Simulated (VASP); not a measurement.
# Zr (Pm-3m) in VASP: notebook

The runs below take Zr through single point, with PBE.

Everything below comes from runs of VASP 6.6.1. Logs are shortened: lines on timing, memory, paths and dates and some standing lists are left out, and cuts for length are marked.

## 1. The cell of the first run

The structure is cubic, space group Pm-3m (No. 221). Conventional cell: a = 2.945 Å, b = 2.945 Å, c = 2.945 Å, α = 90.00°, β = 90.00°, γ = 90.00°. Within 3.9 Å of Zr (site symmetry m-3m) lie 6 Zr at 2.94 Å.

## 2. Single point, PBE (volume scaled by 1.025)

Contents of INCAR:

```
SYSTEM = Zr
ALGO = Normal
EDIFF = 1E-6
ENCUT = 520
GGA = PE
ISIF = 2
ISMEAR = -1
LASPH = .TRUE.
LCHARG = .FALSE.
LREAL = .FALSE.
LWAVE = .FALSE.
NBANDS = 12
NELM = 60
PREC = Accurate
SIGMA = 0.05
```

Contents of KPOINTS:

```
k-points
0
G
  13 13 13
  0 0 0
```

Contents of POSCAR:

```
Zr
1.0
    2.9446793931      0.0000000000      0.0000000000
    0.0000000000      2.9446793931      0.0000000000
    0.0000000000      0.0000000000      2.9446793931
Zr
1
Direct
    0.0000000000      0.0000000000      0.0000000000
```

Potentials or basis: VASP PAW PBE potentials, release 64 (Zr_sv).

The run is started by

```sh
> cat potpaw_PBE.64/Zr_sv/POTCAR > POTCAR
> mpirun -np 1 vasp_std > vasp.out
```

OUTCAR:

```text
SYSTEM = Zr
   EDIFF = 1E-6
   ENCUT = 520
   GGA = PE
   ISIF = 2
   ISMEAR = -1
   LASPH = .TRUE.
   LREAL = .FALSE.
   NELM = 60
   PREC = Accurate

 ion  position               nearest neighbor table
   1  0.000  0.000  0.000-

  LATTYP: Found a simple cubic cell.
 ALAT       =     2.9446793931

  Lattice vectors:

 A1 = (   2.9446793931,   0.0000000000,   0.0000000000)
 A2 = (   0.0000000000,   2.9446793931,   0.0000000000)
 A3 = (   0.0000000000,   0.0000000000,   2.9446793931)

Analysis of symmetry for initial positions (statically):
=====================================================================
 Subroutine PRICEL returns:
 Original cell was already a primitive cell.

 Routine SETGRP: Setting up the symmetry group for a
 simple cubic supercell.

 Subroutine GETGRP returns: Found 48 space group operations
 (whereof 48 operations were pure point group operations)
 out of a pool of 48 trial point group operations.

The static configuration has the point symmetry O_h .

Analysis of symmetry for dynamics (positions and initial velocities):
=====================================================================
 Subroutine PRICEL returns:
 Original cell was already a primitive cell.

 Routine SETGRP: Setting up the symmetry group for a
 simple cubic supercell.

 Subroutine GETGRP returns: Found 48 space group operations
 (whereof 48 operations were pure point group operations)
 out of a pool of 48 trial point group operations.

The dynamic configuration has the point symmetry O_h .

 Subroutine INISYM returns: Found 48 space group operations
 (whereof 48 operations are pure point group operations),
 and found     1 'primitive' translations

----------------------------------------------------------------------------------------

                                     Primitive cell

  volume of cell :      25.5337

  direct lattice vectors                    reciprocal lattice vectors
     2.944679393  0.000000000  0.000000000     0.339595544  0.000000000  0.000000000
     0.000000000  2.944679393  0.000000000     0.000000000  0.339595544  0.000000000
     0.000000000  0.000000000  2.944679393     0.000000000  0.000000000  0.339595544

  length of vectors
     2.944679393  2.944679393  2.944679393     0.339595544  0.339595544  0.339595544

  position of ions in fractional coordinates (direct lattice)
     0.000000000  0.000000000  0.000000000

  ion indices of the primitive-cell ions
   primitive index   ion index
                 1           1

----------------------------------------------------------------------------------------

 KPOINTS: k-points

Automatic generation of k-mesh.
 Grid dimensions read from file:
 generate k-points for:   13   13   13

 Generating k-lattice:

  Cartesian coordinates                     Fractional coordinates (reciprocal lattice)
     0.026122734  0.000000000  0.000000000     0.076923077  0.000000000  0.000000000
     0.000000000  0.026122734  0.000000000     0.000000000  0.076923077  0.000000000
     0.000000000  0.000000000  0.026122734     0.000000000  0.000000000  0.076923077

  Length of vectors
     0.026122734  0.026122734  0.026122734

  Shift w.r.t. Gamma in fractional coordinates (k-lattice)
     0.000000000  0.000000000  0.000000000

 Subroutine IBZKPT returns following result:
 ===========================================

 Found     84 irreducible k-points:

 Following reciprocal coordinates:
            Coordinates               Weight
  0.000000  0.000000  0.000000      1.000000
  0.076923  0.000000  0.000000      6.000000
  0.153846  0.000000  0.000000      6.000000
  0.230769  0.000000  0.000000      6.000000
  0.307692  0.000000  0.000000      6.000000
  0.384615  0.000000  0.000000      6.000000
[... 16 lines left out ...]
  0.307692  0.307692  0.000000     12.000000
  0.384615  0.307692  0.000000     24.000000
 [... further k-points ...]
   k-points           NKPTS =     84   k-points in BZ     NKDIM =     84   number of bands    NBANDS=     12
   number of dos      NEDOS =    301   number of ions     NIONS =      1
   total plane-waves  NPLWV =  13824
   dimension x,y,z NGX =    24 NGY =   24 NGZ =   24
   dimension x,y,z NGXF=    48 NGYF=   48 NGZF=   48
   ions per type =               1
   NGX,Y,Z   is equivalent  to a cutoff of  13.55, 13.55, 13.55 a.u.
   NGXF,Y,Z  is equivalent  to a cutoff of  27.10, 27.10, 27.10 a.u.
 SYSTEM =  Zr
   PREC   = accura    normal or accurate (medium, high low for compatibility)
   ISTART =      0    job   : 0-new  1-cont  2-samecut
   ICHARG =      2    charge: 1-file 2-atom 10-const
   ISPIN  =      1    spin polarized calculation?
   LNONCOLLINEAR =      F non collinear calculations
   LSORBIT =      F    spin-orbit coupling
   LASPH  =      T    aspherical Exc in radial PAW
   ENCUT  =  520.0 eV  38.22 Ry    6.18 a.u.   5.48  5.48  5.48*2*pi/ulx,y,z
   NELM   =     60;   NELMIN=  2; NELMDL= -5     # of ELM steps
   EDIFF  = 0.1E-05   stopping-criterion for ELM
   LREAL  =      F    real-space projection
   EDIFFG = 0.1E-04   stopping-criterion for IOM
   NSW    =      0    number of steps for IOM
   IBRION =     -1    ionic relax: 0-MD 1-quasi-New 2-CG
   NFREE  =      0    steps in history (QN), initial steepest desc. (CG)
   ISIF   =      2    stress and relaxation
   ISYM   =      2    0-nonsym 1-usesym 2-fastsym
   POTIM  = 0.5000    time-step for ionic-motion
   TEBEG  =    0.0;   TEEND  =   0.0 temperature during run
   PSTRESS=    0.0 pullay stress
   NELECT =      12.0000    total number of electrons
   NUPDOWN=      -1.0000    fix difference up-down
   EMIN   =  10.00;   EMAX   =-10.00  energy-range for DOS
   EFERMI =   0.00;   METHOD = LEGACY
   ISMEAR =    -1;   SIGMA  =   0.05  broadening in eV -4-tet -1-fermi 0-gaus
   EFERMI_NEDOS =   21; number of points for ismear=-14 and -15
   IALGO  =     38    algorithm
   IMIX   =      4    mixing-type and parameters
     AMIX     =   0.40;   BMIX     =  1.00
     AMIX_MAG =   1.60;   BMIX_MAG =  1.00
  volume/ion in A,a.u.               =      25.53       172.31
  Fermi-wavevector in a.u.,A,eV,Ry     =   1.272811  2.405264 22.042087  1.620048
  Thomas-Fermi vector in A             =   2.405669
   LORBIT       =      0    0 simple, 1 ext, 2 COOP (PROOUT), +10 PAW based schemes
   GGA     = PE    functional components
[... 5 lines left out ...]
 non-spin polarized calculation
  energy-cutoff  :      520.00
  volume of cell :       25.53
 maximum number of plane-waves:       715
 NGX is ok and might be reduce to    24
   NGX = 11   NGY = 11   NGZ = 11

 number of electron      12.0000001 magnetization

 Free energy of the ion-electron system (eV)
  ---------------------------------------------------
  ext. energy  EPLUGINS =         0.00000000
  ---------------------------------------------------
  free energy    TOTEN  =        -7.63937884 eV

  energy without entropy =       -7.62203902  energy(sigma->0) =       -7.63070893

 E-fermi :   7.6912     XC(G=0): -10.5634

 val. band max:        7.6738129380   @ k =   0.3846   0.3077   0.1538
 cond. band min:       7.6939461218   @ k =   0.3077   0.2308   0.1538
 fundamental gap:      0.0201331838
 Fermi energy:         7.6912217776

 k-point     1 :       0.0000    0.0000    0.0000
  band No.  band energies     occupation
      1     -40.9866      2.00000
      2     -18.4655      2.00000
      3     -18.4655      2.00000
      4     -18.4655      2.00000
      5       2.6963      2.00000
      6       6.0987      2.00000
      7       6.0987      2.00000
      8      13.0550      0.00000
      9      13.0550      0.00000
     10      13.0550      0.00000
     11      20.2036      0.00000
     12      20.2036      0.00000

 k-point     2 :       0.0769    0.0000    0.0000
  band No.  band energies     occupation
      1     -40.9796      2.00000
      2     -18.5326      2.00000
      3     -18.4598      2.00000
      4     -18.4598      2.00000
      5       2.8401      2.00000
      6       6.1394      2.00000
      7       6.2453      2.00000
      8      12.8074      0.00000
      9      12.8074      0.00000
     10      13.0714      0.00000
     11      19.5040      0.00000
     12      20.5292      0.00000

 k-point     3 :       0.1538    0.0000    0.0000
  band No.  band energies     occupation
      1     -40.9599      2.00000
      2     -18.7150      2.00000
      3     -18.4442      2.00000
      4     -18.4442      2.00000
      5       3.2390      2.00000
      6       6.2551      2.00000
      7       6.6646      2.00000
      8      12.2102      0.00000
      9      12.2102      0.00000
     10      13.1176      0.00000
     11      18.1512      0.00000
     12      21.3463      0.00000
[... 286 lines left out ...]
 k-point    23 :       0.3077    0.3077    0.0000
  band No.  band energies     occupation
      1     -40.8194      2.00000
      2     -19.1387      2.00000
      3     -19.1109      2.00000
      4     -18.3335      2.00000
      5       5.5729      2.00000
      6       6.9012      2.00000
      7       9.4899      0.00000
      8      10.0891      0.00000
      9      11.1293      0.00000
     10      11.4113      0.00000
     11      16.9716      0.00000
     12      19.2234      0.00000

 k-point    24 :       0.3846    0.3077    0.0000
  band No.  band energies     occupation
      1     -40.7950      2.00000
      2     -19.3237      2.00000
      3     -19.0962      2.00000
      4     -18.3145      2.00000
      5       5.6388      2.00000
      6       6.8764      2.00000
      7       9.7699      0.00000
      8      10.8153      0.00000
      9      10.9525      0.00000
     10      11.4028      0.00000
     11      16.3753      0.00000
     12      19.7251      0.00000

 [... further k-points ...]

------------------------ aborting loop because EDIFF is reached ----------------------------------------

  FORCE on cell =-STRESS in cart. coord.  units (eV):
  Direction    XX          YY          ZZ          XY          YZ          ZX
  --------------------------------------------------------------------------------------
  -------------------------------------------------------------------------------------
  Total       -0.2653150     -0.2653150     -0.2653150      0.0000000      0.0000000     -0.0000000
  in kB      -16.6478599    -16.6478599    -16.6478599      0.0000000      0.0000000     -0.0000000
  external PRESSURE =     -16.6478599 kB  Pullay stress =       0.0000000 kB

 VOLUME and BASIS-vectors are now :
 -----------------------------------------------------------------------------
  energy-cutoff  :      520.00
  volume of cell :       25.53
      direct lattice vectors                 reciprocal lattice vectors
     2.944679393  0.000000000  0.000000000     0.339595544  0.000000000  0.000000000
     0.000000000  2.944679393  0.000000000     0.000000000  0.339595544  0.000000000
     0.000000000  0.000000000  2.944679393     0.000000000  0.000000000  0.339595544

 POSITION                                       TOTAL-FORCE (eV/Angst)
 -----------------------------------------------------------------------------------
      0.00000      0.00000      0.00000         0.000000      0.000000      0.000000
 -----------------------------------------------------------------------------------
    total drift:                                0.000000      0.000000     -0.000000

  FREE ENERGIE OF THE ION-ELECTRON SYSTEM (eV)
  ---------------------------------------------------
  free  energy   TOTEN  =        -7.6393788443 eV

  energy  without entropy=       -7.6220390220  energy(sigma->0) =       -7.63070893
```

Run time: 16 s. Hardware: 1 thread of AMD EPYC 7R13 (Zen 3), shared host; peak memory 0.12 GiB.

What came out:

```yaml
Free_energy: -7.6394 eV
Pressure: -1.7 GPa
Band_gap_on_the_k_mesh: zero (band 6 reaches 8.35 eV, above the bottom of band 7 at 6.10 eV)
```

## 3. Single point, PBE (volume scaled by 1.05)

Contents of INCAR:

```
SYSTEM = Zr
  PREC = Accurate
  ENCUT = 520
  EDIFF = 1E-6
  ISMEAR = -1
  SIGMA = 0.05
  LREAL = .False.
  LASPH = .True.
  NELM = 60
  ALGO = Normal
  ISIF = 2
  LWAVE = .False.
  LCHARG = .False.
  GGA = PE
  NBANDS = 12
```

Contents of KPOINTS:

```
Automatic mesh
0
Gamma
  13 13 13
  0 0 0
```

Contents of POSCAR:

```
Zr
1.0
    2.9684278331      0.0000000000      0.0000000000
    0.0000000000      2.9684278331      0.0000000000
    0.0000000000      0.0000000000      2.9684278331
Zr
1
Direct
    0.0000000000      0.0000000000      0.0000000000
```

Potentials or basis: VASP PAW PBE potentials, release 64 (Zr_sv).

The run is started by

```sh
> cat potpaw_PBE.64/Zr_sv/POTCAR > POTCAR
> mpirun -np 1 vasp_std > vasp.out
```

OUTCAR:

```text
SYSTEM = Zr
   PREC = Accurate
   ENCUT = 520
   EDIFF = 1E-6
   ISMEAR = -1
   LREAL = .False.
   LASPH = .True.
   NELM = 60
   ISIF = 2
   GGA = PE

 ion  position               nearest neighbor table
   1  0.000  0.000  0.000-

  LATTYP: Found a simple cubic cell.
 ALAT       =     2.9684278331

  Lattice vectors:

 A1 = (   2.9684278331,   0.0000000000,   0.0000000000)
 A2 = (   0.0000000000,   2.9684278331,   0.0000000000)
 A3 = (   0.0000000000,   0.0000000000,   2.9684278331)

[... 536 lines left out ...]
     11      15.9414      0.00000
     12      19.2498      0.00000

 [... further k-points ...]

------------------------ aborting loop because EDIFF is reached ----------------------------------------

  FORCE on cell =-STRESS in cart. coord.  units (eV):
  Direction    XX          YY          ZZ          XY          YZ          ZX
  --------------------------------------------------------------------------------------
  -------------------------------------------------------------------------------------
  Total       -0.5165976     -0.5165976     -0.5165976     -0.0000000     -0.0000000     -0.0000000
  in kB      -31.6434270    -31.6434270    -31.6434270     -0.0000000     -0.0000000     -0.0000000
  external PRESSURE =     -31.6434270 kB  Pullay stress =       0.0000000 kB

 VOLUME and BASIS-vectors are now :
 -----------------------------------------------------------------------------
  energy-cutoff  :      520.00
  volume of cell :       26.16
      direct lattice vectors                 reciprocal lattice vectors
     2.968427833  0.000000000  0.000000000     0.336878663  0.000000000  0.000000000
     0.000000000  2.968427833  0.000000000     0.000000000  0.336878663  0.000000000
     0.000000000  0.000000000  2.968427833     0.000000000  0.000000000  0.336878663

 POSITION                                       TOTAL-FORCE (eV/Angst)
 -----------------------------------------------------------------------------------
      0.00000      0.00000      0.00000         0.000000      0.000000      0.000000
 -----------------------------------------------------------------------------------
    total drift:                                0.000000      0.000000     -0.000000

  FREE ENERGIE OF THE ION-ELECTRON SYSTEM (eV)
  ---------------------------------------------------
  free  energy   TOTEN  =        -7.6301483071 eV

  energy  without entropy=       -7.6127435249  energy(sigma->0) =       -7.62144592
```

OSZICAR:

```text
N       E                     dE             d eps       ncg     rms          rms(c)
DAV:   1     0.871456018117E+02    0.87146E+02   -0.67778E+03  2024   0.982E+02
DAV:   2    -0.463552507707E+01   -0.91781E+02   -0.89189E+02  2384   0.263E+02
DAV:   3    -0.780897978286E+01   -0.31735E+01   -0.30739E+01  3020   0.409E+01
DAV:   4    -0.787269476568E+01   -0.63715E-01   -0.63498E-01  2400   0.552E+00
DAV:   5    -0.787425833927E+01   -0.15636E-02   -0.15634E-02  2924   0.610E-01    0.886E+00
DAV:   6    -0.764473641714E+01    0.22952E+00   -0.35121E-01  2156   0.506E+00    0.362E+00
DAV:   7    -0.762504674580E+01    0.19690E-01   -0.13113E-01  2580   0.295E+00    0.763E-01
DAV:   8    -0.763019511262E+01   -0.51484E-02   -0.11972E-02  2540   0.117E+00    0.867E-02
DAV:   9    -0.763016536712E+01    0.29746E-04   -0.30220E-04  2580   0.149E-01    0.230E-02
DAV:  10    -0.763014896475E+01    0.16402E-04   -0.17252E-05  2732   0.381E-02    0.758E-03
DAV:  11    -0.763014830712E+01    0.65762E-06   -0.66416E-07  1708   0.877E-03
   1 F= -.76301483E+01 E0= -.76214459E+01  d E =-.174048E-01
```

stdout:

```text
POSCAR found type information on POSCAR Zr
 POSCAR found :  1 types and       1 ions
 scaLAPACK will be used
 LDA part: xc-table for (Slater+PW92), standard interpolation
 POSCAR, INCAR and KPOINTS ok, starting setup
 FFT: planning ... GRIDC
 FFT: planning ... GRID_SOFT
 FFT: planning ... GRID
 WAVECAR not read
 entering main loop
```

Wall time 14 s (1 thread of AMD EPYC 7R13 (Zen 3), shared host); peak memory 0.12 GiB.

Results:

```
Free energy            : -7.6301 eV
Pressure               : -3.2 GPa
Band gap on the k mesh : zero (band 6 reaches 8.07 eV, above the bottom of band 7 at 5.91 eV)
```
